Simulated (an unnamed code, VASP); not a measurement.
# Au in VASP and in the unnamed code

```
CELL_PARAMETERS angstrom
2.86261 0.00000 0.00000
-1.43130 2.47909 0.00000
0.00000 0.00000 25.34920
ATOMIC_POSITIONS crystal
Au 0.83333 0.16667 0.31539
Au 0.16667 0.83333 0.40811
Au 0.50000 0.50000 0.50000
Au 0.83333 0.16667 0.59189
Au 0.16667 0.83333 0.68461
```

Alike in both runs: task single point; functional LDA; k mesh 13 × 13 × 1; occupations fermi-dirac, width 0.05 eV; no spin polarisation.

|  | VASP | unnamed code |
| --- | --- | --- |
| version | VASP 6.6.1 | unnamed code |
| potentials or method | VASP PAW LDA potentials, release 64 (Au) | PAW with the unnamed code's default frozen-core files, scalar-relativistic |
| plane-wave cutoff (eV) | 520 | 420 |
| valence electrons in the cell | 55 | 95 |

|  | VASP | unnamed code | unnamed code less VASP |
| --- | --- | --- | --- |
| rms of the force components (eV/Å) | 0.009 | 0.001 | -0.0081 |

LDA's correlation is that of Perdew and Zunger in VASP and of Perdew and Wang (1992) in the unnamed code. Atom by atom the forces differ by 0.008 eV/Å (rms over components). VASP's potentials hold 55 valence electrons a cell and the unnamed code's 95, so a difference there can come from the potentials and not from the codes. The unnamed code's warnings: slab cell height set.

Neither program's run includes spin-orbit coupling.

Run times:

|  | VASP | unnamed code |
| --- | --- | --- |
| wall time | not given | 10 s |
| run on | 1 core | 2 threads |
| processor | AMD EPYC 9R45 (Zen 5) | Arm Neoverse V2 |
| launch command | `mpirun -np 1 vasp_std > vasp.out` | `dft run input.yaml --threads 2 --pin off --max-ram 4096MiB --backend cpu --events-out ev --progress --plain --runs-dir out` |

Each time is that of a single run on a host shared with other jobs, which can slow it. A time includes anything else that the run computed. The unnamed code was a development build. These times show the scale of the cost.
